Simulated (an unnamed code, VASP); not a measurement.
One calculation of BAs, two programs

POSCAR

```
BAs
1.0
    0.0000000000      2.3885000000      2.3885000000
    2.3885000000      0.0000000000      2.3885000000
    2.3885000000      2.3885000000      0.0000000000
B As
1 1
Direct
    0.0090645322      0.0090645322      0.0090645322
    0.7500000000      0.7500000000      0.7500000000
```

The input INCAR.step1:

```
SYSTEM = BAs
PREC = Accurate
ENCUT = 550
ISMEAR = 0
SIGMA = 0.05
LREAL = .False.
LASPH = .True.
NELM = 120
NBANDS = 11
GGA = PE
ALGO = Normal
EDIFF = 1E-5
LWAVE = .True.
LCHARG = .False.
GGA_COMPAT = .False.
```

The input INCAR.step2:

```
SYSTEM = BAs
PREC = Accurate
ENCUT = 550
EDIFF = 1E-6
ISMEAR = 0
SIGMA = 0.05
LREAL = .False.
LASPH = .True.
NELM = 120
ALGO = Normal
ISIF = 2
LWAVE = .False.
LCHARG = .False.
METAGGA = R2SCAN
LMIXTAU = .True.
NBANDS = 11
ISTART = 1
GGA_COMPAT = .False.
```

Contents of KPOINTS:

```
regular mesh
0
Gamma
  10 10 10
  0 0 0
```

Input for the unnamed code:

```yaml
crystal:
  lattice:
    - [0.0, 2.3885, 2.3885]
    - [2.3885, 0.0, 2.3885]
    - [2.3885, 2.3885, 0.0]
  atoms:
    - { symbol: B, position: [0.0090645322, 0.0090645322, 0.0090645322] }
    - { symbol: As, position: [0.75, 0.75, 0.75] }
basis:
  ecutwfc: 500
kpoints:
  mp_grid: { grid: [10, 10, 10] }
hamiltonian:
  xc: r2scan
scf:
  occupations: { method: gaussian, width: 0.05 }
output:
  forces: true
  stress: true
  eigenvalues: true
```

Change from the starting cell: all B atoms moved +0.075 Å, as atom 1 along Cartesian [1 1 1].

Alike in both runs: task single point; functional r2SCAN; k mesh 10 × 10 × 10; occupations gaussian, width 0.05 eV; no spin polarisation.

```csv
,VASP,unnamed code
version,VASP 6.6.1,unnamed code
potentials or method,"VASP PAW PBE potentials, release 64 (B, As), cutoff 550 eV","scalar-relativistic, plane waves, PAW"
valence electrons in the cell,8,18
```

|  | VASP | unnamed code | unnamed code less VASP |
| --- | --- | --- | --- |
| gap on the k mesh at the Fermi level (eV) | 0.69 | 0.69 | +0.002 |
| least direct gap on the mesh (eV) | 2.31 | 2.31 | -0.002 |
| pressure (GPa) | 1.2 | 0.9 | -0.26 |
| traceless stress, the component that is largest in VASP (GPa) | -1.48 | -1.43 | +0.045 |
| rms of the force components (eV/Å) | 0.657 | 0.651 | -0.0057 |

VASP's potentials were made for PBE, not for r2SCAN. Atom by atom the forces differ by 0.006 eV/Å (rms over components). VASP's potentials hold 8 valence electrons a cell and the unnamed code's 18, so a difference there can come from the potentials and not from the codes.

Cost of the runs:

- unnamed code: 6.3 s of wall time on 1 thread of an Intel Xeon Platinum 8488C (Sapphire Rapids), started by `dft run input.yaml --threads 1 --pin off --max-ram 2560MiB --backend cpu --events-out ev --progress --plain --runs-dir out`.

Each run was timed once on a host shared with other jobs, which can slow it. A run may also have computed things that aren't shown. The unnamed code was a development build.
